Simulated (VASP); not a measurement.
# ReB (P4/mmm) in VASP: single point with PBE

Aim: the single point of ReB with PBE.

Program: VASP 6.6.1. These are calculated values, not measurements. Logs are shortened: lines on timing, memory, paths and dates and some standing lists are left out, and cuts for length are marked.

## Step 1: The cell of the first run

Symmetry: P4/mmm, No. 123, tetragonal system. Conventional cell: a = 2.818 Å, b = 2.818 Å, c = 5.921 Å, α = 90.00°, β = 90.00°, γ = 90.00°. Re (site symmetry 4mm) has 4 B at 2.21 Å and 5 Re at 2.51 to 2.82 Å within 2.9 Å. B (site symmetry mmm) has 4 B at 1.99 Å and 4 Re at 2.21 Å within 2.6 Å.

The cell was generated, and may not be a known phase.

## Step 2: Single point, PBE, collinear spin

File INCAR:

```
SYSTEM = ReB
  PREC = Accurate
  ENCUT = 1230
  EDIFF = 1E-6
  ISMEAR = 0
  SIGMA = 0.1
  LREAL = .False.
  LASPH = .True.
  NELM = 200
  ALGO = Normal
  ISIF = 2
  LWAVE = .False.
  LCHARG = .False.
  ISPIN = 2
  MAGMOM = 1 1 0 0
  LORBIT = 11
  LMAXMIX = 4
  GGA = PE
  NBANDS = 30
  GGA_COMPAT = .False.
```

File KPOINTS:

```
regular mesh
0
Gamma
  6 6 4
  0 0 0
```

File POSCAR:

```
ReB
1.0
    2.8181008814      0.0000000000      0.0000000000
    0.0000000000      2.8181008814      0.0000000000
    0.0000000000      0.0000000000      5.9210614863
Re B
2 2
Direct
    0.5000000000      0.5000000000      0.2121399233
    0.5000000000      0.5000000000      0.7878600767
    0.0000000000      0.5000000000      0.5000000000
    0.5000000000      0.0000000000      0.5000000000
```

Potentials or basis: VASP PAW PBE potentials, release 64 (Re_sv_GW, B_h).

Launch:

```
> cat potpaw_PBE.64/Re_sv_GW/POTCAR potpaw_PBE.64/B_h/POTCAR > POTCAR
> mpirun -np 1 vasp_std > vasp.out
```

OUTCAR:

```text
SYSTEM = ReB
   PREC = Accurate
   ENCUT = 1230
   EDIFF = 1E-6
   ISMEAR = 0
   LREAL = .False.
   LASPH = .True.
   NELM = 200
   ISIF = 2
   ISPIN = 2
   LORBIT = 11
   GGA = PE

 ion  position               nearest neighbor table
   1  0.500  0.500  0.212-   3 2.21   4 2.21   4 2.21   3 2.21   2 2.51
   2  0.500  0.500  0.788-   3 2.21   4 2.21   4 2.21   3 2.21   1 2.51
   3  0.000  0.500  0.500-   1 2.21   2 2.21   1 2.21   2 2.21
   4  0.500  0.000  0.500-   1 2.21   2 2.21   1 2.21   2 2.21

  LATTYP: Found a simple tetragonal cell.
 ALAT       =     2.8181008814
 C/A-ratio  =     2.1010821598

  Lattice vectors:

 A1 = (   2.8181008814,   0.0000000000,   0.0000000000)
 A2 = (   0.0000000000,   2.8181008814,   0.0000000000)
 A3 = (   0.0000000000,   0.0000000000,   5.9210614863)

Analysis of symmetry for initial positions (statically):
=====================================================================
 Subroutine PRICEL returns:
 Original cell was already a primitive cell.

 Routine SETGRP: Setting up the symmetry group for a
 simple tetragonal supercell.

 Subroutine GETGRP returns: Found 16 space group operations
 (whereof 16 operations were pure point group operations)
 out of a pool of 16 trial point group operations.

The static configuration has the point symmetry D_4h.

Analysis of symmetry for dynamics (positions and initial velocities):
=====================================================================
 Subroutine PRICEL returns:
 Original cell was already a primitive cell.

 Routine SETGRP: Setting up the symmetry group for a
 simple tetragonal supercell.

 Subroutine GETGRP returns: Found 16 space group operations
 (whereof 16 operations were pure point group operations)
 out of a pool of 16 trial point group operations.

The dynamic configuration has the point symmetry D_4h.

Analysis of structural, dynamic, and magnetic symmetry:
=====================================================================
 Subroutine PRICEL returns:
 Original cell was already a primitive cell.

 Routine SETGRP: Setting up the symmetry group for a
 simple tetragonal supercell.

 Subroutine GETGRP returns: Found 16 space group operations
 (whereof 16 operations were pure point group operations)
 out of a pool of 16 trial point group operations.

The overall configuration has the point symmetry D_4h.

 Subroutine INISYM returns: Found 16 space group operations
 (whereof 16 operations are pure point group operations),
 and found     1 'primitive' translations

----------------------------------------------------------------------------------------

                                     Primitive cell

  volume of cell :      47.0233

  direct lattice vectors                    reciprocal lattice vectors
     2.818100881  0.000000000  0.000000000     0.354848901  0.000000000  0.000000000
     0.000000000  2.818100881  0.000000000     0.000000000  0.354848901  0.000000000
     0.000000000  0.000000000  5.921061486     0.000000000  0.000000000  0.168888636

  length of vectors
     2.818100881  2.818100881  5.921061486     0.354848901  0.354848901  0.168888636

  position of ions in fractional coordinates (direct lattice)
     0.500000000  0.500000000  0.212139923
     0.500000000  0.500000000  0.787860077
     0.000000000  0.500000000  0.500000000
     0.500000000  0.000000000  0.500000000

  ion indices of the primitive-cell ions
   primitive index   ion index
                 1           1
                 2           2
                 3           3
                 4           4

----------------------------------------------------------------------------------------

 KPOINTS: regular mesh

Automatic generation of k-mesh.
 Grid dimensions read from file:
 generate k-points for:    6    6    4

 Generating k-lattice:

  Cartesian coordinates                     Fractional coordinates (reciprocal lattice)
     0.059141483  0.000000000  0.000000000     0.166666667  0.000000000  0.000000000
     0.000000000  0.059141483  0.000000000     0.000000000  0.166666667  0.000000000
     0.000000000  0.000000000  0.042222159     0.000000000  0.000000000  0.250000000

  Length of vectors
     0.059141483  0.059141483  0.042222159

  Shift w.r.t. Gamma in fractional coordinates (k-lattice)
     0.000000000  0.000000000  0.000000000

 Subroutine IBZKPT returns following result:
 ===========================================

 Found     30 irreducible k-points:

 Following reciprocal coordinates:
            Coordinates               Weight
  0.000000  0.000000  0.000000      1.000000
  0.166667  0.000000  0.000000      4.000000
  0.333333  0.000000  0.000000      4.000000
  0.500000  0.000000  0.000000      2.000000
  0.166667  0.166667  0.000000      4.000000
  0.333333  0.166667  0.000000      8.000000
[... 16 lines left out ...]
  0.333333  0.000000  0.500000      4.000000
  0.500000  0.000000  0.500000      2.000000
 [... further k-points ...]
   k-points           NKPTS =     30   k-points in BZ     NKDIM =     30   number of bands    NBANDS=     30
   number of dos      NEDOS =    301   number of ions     NIONS =      4
   total plane-waves  NPLWV =  71680
   dimension x,y,z NGX =    32 NGY =   32 NGZ =   70
   dimension x,y,z NGXF=    64 NGYF=   64 NGZF=  140
   ions per type =               2   2
   NGX,Y,Z   is equivalent  to a cutoff of  18.88, 18.88, 19.65 a.u.
   NGXF,Y,Z  is equivalent  to a cutoff of  37.76, 37.76, 39.31 a.u.
 SYSTEM =  ReB
   PREC   = accura    normal or accurate (medium, high low for compatibility)
   ISTART =      0    job   : 0-new  1-cont  2-samecut
   ICHARG =      2    charge: 1-file 2-atom 10-const
   ISPIN  =      2    spin polarized calculation?
   LNONCOLLINEAR =      F non collinear calculations
   LSORBIT =      F    spin-orbit coupling
   LASPH  =      T    aspherical Exc in radial PAW
   ENCUT  = 1230.0 eV  90.40 Ry    9.51 a.u.   8.06  8.06 16.93*2*pi/ulx,y,z
   NELM   =    200;   NELMIN=  2; NELMDL= -5     # of ELM steps
   EDIFF  = 0.1E-05   stopping-criterion for ELM
   LREAL  =      F    real-space projection
   EDIFFG = 0.1E-04   stopping-criterion for IOM
   NSW    =      0    number of steps for IOM
   IBRION =     -1    ionic relax: 0-MD 1-quasi-New 2-CG
   NFREE  =      0    steps in history (QN), initial steepest desc. (CG)
   ISIF   =      2    stress and relaxation
   ISYM   =      2    0-nonsym 1-usesym 2-fastsym
   POTIM  = 0.5000    time-step for ionic-motion
   TEBEG  =    0.0;   TEEND  =   0.0 temperature during run
   PSTRESS=    0.0 pullay stress
   NELECT =      36.0000    total number of electrons
   NUPDOWN=      -1.0000    fix difference up-down
   EMIN   =  10.00;   EMAX   =-10.00  energy-range for DOS
   EFERMI =   0.00;   METHOD = LEGACY
   ISMEAR =     0;   SIGMA  =   0.10  broadening in eV -4-tet -1-fermi 0-gaus
   EFERMI_NEDOS =   21; number of points for ismear=-14 and -15
   IALGO  =     38    algorithm
   IMIX   =      4    mixing-type and parameters
     AMIX     =   0.40;   BMIX     =  1.00
     AMIX_MAG =   1.60;   BMIX_MAG =  1.00
  volume/ion in A,a.u.               =      11.76        79.33
  Fermi-wavevector in a.u.,A,eV,Ry     =   1.497631  2.830112 30.516483  2.242898
  Thomas-Fermi vector in A             =   2.609494
   LORBIT       =     11    0 simple, 1 ext, 2 COOP (PROOUT), +10 PAW based schemes
   GGA     = PE    functional components
   LHFCALC =     F    Hartree Fock is set to
   AEXX    =    0.0000 exact exchange contribution
   IVDW    =     0    specifies the selected vdW correction
   LEPSILON=     F    determine dielectric tensor
   LRPA    =     F    only Hartree local field effects (RPA)
 spin polarized calculation
 Gauss-broadening in eV      SIGMA  =   0.10
  energy-cutoff  :     1230.00
  volume of cell :       47.02
 maximum number of plane-waves:      4656
   NGX = 17   NGY = 17   NGZ = 33

 number of electron      35.9999999 magnetization      -0.0057751

 number of electron      35.9999999 magnetization       0.0008309

 Free energy of the ion-electron system (eV)
  ---------------------------------------------------
  ext. energy  EPLUGINS =         0.00000000
  ---------------------------------------------------
  free energy    TOTEN  =       -39.07744473 eV

  energy without entropy =      -39.06914881  energy(sigma->0) =      -39.07329677

 E-fermi :  10.6817     XC(G=0): -13.0020

 val. band max:       10.6075444180   @ k =   0.5000   0.0000   0.2500
 cond. band min:      10.7439003192   @ k =   0.3333   0.1667   0.0000
 fundamental gap:      0.1363559013
 Fermi energy:        10.6816809985

 spin component 1

 k-point     1 :       0.0000    0.0000    0.0000
  band No.  band energies     occupation
      1     -69.4872      1.00000
      2     -69.4270      1.00000
      3     -31.7984      1.00000
      4     -31.0761      1.00000
      5     -31.0761      1.00000
      6     -31.0299      1.00000
[... 781 lines left out ...]
     29      20.8069      0.00000
     30      24.1529      0.00000

 [... further k-points ...]

 spin component 2

 k-point     1 :       0.0000    0.0000    0.0000
  band No.  band energies     occupation
      1     -69.4871      1.00000
      2     -69.4269      1.00000
      3     -31.7982      1.00000
      4     -31.0759      1.00000
      5     -31.0759      1.00000
      6     -31.0298      1.00000
[... 781 lines left out ...]
     29      20.8073      0.00000
     30      24.1530      0.00000

 [... further k-points ...]

------------------------ aborting loop because EDIFF is reached ----------------------------------------

  FORCE on cell =-STRESS in cart. coord.  units (eV):
  Direction    XX          YY          ZZ          XY          YZ          ZX
  --------------------------------------------------------------------------------------
  -------------------------------------------------------------------------------------
  Total       -0.1203610     -0.1203610     -0.1006410      0.0000000     -0.0000000      0.0000000
  in kB       -4.1009422     -4.1009422     -3.4290442      0.0000000     -0.0000000      0.0000000
  external PRESSURE =      -3.8769762 kB  Pullay stress =       0.0000000 kB

 VOLUME and BASIS-vectors are now :
 -----------------------------------------------------------------------------
  energy-cutoff  :     1230.00
  volume of cell :       47.02
      direct lattice vectors                 reciprocal lattice vectors
     2.818100881  0.000000000  0.000000000     0.354848901  0.000000000  0.000000000
     0.000000000  2.818100881  0.000000000     0.000000000  0.354848901  0.000000000
     0.000000000  0.000000000  5.921061486     0.000000000  0.000000000  0.168888636

 POSITION                                       TOTAL-FORCE (eV/Angst)
 -----------------------------------------------------------------------------------
      1.40905      1.40905      1.25609         0.000000      0.000000     -0.039049
      1.40905      1.40905      4.66497         0.000000     -0.000000      0.039049
      0.00000      1.40905      2.96053         0.000000      0.000000      0.000000
      1.40905      0.00000      2.96053         0.000000      0.000000      0.000000
 -----------------------------------------------------------------------------------
    total drift:                                0.000000     -0.000000     -0.000000

  FREE ENERGIE OF THE ION-ELECTRON SYSTEM (eV)
  ---------------------------------------------------
  free  energy   TOTEN  =       -39.0774447337 eV

  energy  without entropy=      -39.0691488104  energy(sigma->0) =      -39.07329677

 total charge

# of ion       s       p       d       f       tot
--------------------------------------------------
    1        3.089   6.042   4.174   0.060  13.364
    2        3.089   6.042   4.174   0.060  13.364
    3        0.192   0.383   0.000   0.000   0.575
    4        0.192   0.383   0.000   0.000   0.575
--------------------------------------------------
tot          6.562  12.849   8.348   0.119  27.878

 magnetization (x)

# of ion       s       p       d       f       tot
--------------------------------------------------
    1       -0.000   0.000   0.000   0.000  -0.000
    2       -0.000   0.000   0.000   0.000  -0.000
    3        0.000   0.000   0.000   0.000   0.000
    4        0.000   0.000   0.000   0.000   0.000
--------------------------------------------------
tot         -0.000   0.000   0.000   0.000  -0.000
```

Run time: 2 min. Hardware: 1 thread of Intel Xeon Platinum 8559C (Emerald Rapids), shared host; peak memory 0.45 GiB.

What came out:

```
Free energy                                           : -39.0774 eV
Pressure                                              : -0.4 GPa
Largest force                                         : 0.039 eV/Å
Band gap on the k mesh                                : zero (filled and empty bands overlap)
Net moment                                            : 0.00 μB per cell
Valence electrons inside the program's atomic spheres : Re 13.36; B 0.57
```

Forces on the atoms (eV/Å):
```
Re   0.000  0.000 -0.039
Re   0.000  0.000  0.039
B    0.000  0.000  0.000
B    0.000  0.000  0.000
```

Levels at points of the mesh, in eV from the Fermi level:
Spin up:
```
           k point  band 16  band 17  band 18  band 19  band 20  band 21
(0.00, 0.00, 0.00)    -3.28    -1.06     1.38     1.38     2.05     2.39
(0.50, 0.00, 0.00)    -0.99    -0.87     0.11     0.69     1.76     2.97
(0.50, 0.50, 0.00)    -2.20    -0.40    -0.40     0.86     2.96     3.67
(0.00, 0.00, 0.50)    -3.31    -1.38    -0.60    -0.60     2.11     2.32
(0.50, 0.00, 0.50)    -1.21    -0.66    -0.35    -0.15     1.59     2.59
(0.50, 0.50, 0.50)    -2.35    -1.16     1.38     1.38     3.80     3.87
```
Spin down:
```csv
k point,band 15,band 16,band 17,band 18,band 19,band 20,band 21,band 22
"(0.00, 0.00, 0.00)",-3.77,-3.28,-1.06,1.38,1.38,2.05,2.39,2.79
"(0.50, 0.00, 0.00)",-2.09,-0.99,-0.87,0.11,0.69,1.76,2.97,4.25
"(0.50, 0.50, 0.00)",-3.53,-2.20,-0.40,-0.40,0.86,2.96,3.67,4.01
"(0.00, 0.00, 0.50)",-3.30,-3.30,-1.38,-0.60,-0.60,2.11,2.32,4.99
"(0.50, 0.00, 0.50)",-1.85,-1.21,-0.66,-0.35,-0.15,1.59,2.59,4.51
"(0.50, 0.50, 0.50)",-4.74,-2.35,-1.16,1.38,1.38,3.80,3.87,4.24
```

Caveat: the k points lie up to 0.37 Å⁻¹ apart, too coarse for converged energies and pressures of a metal; spin-orbit coupling is left out, which moves the levels of the heavy elements.

The gap in the log of VASP goes by the Fermi energy; the results here count the filled bands.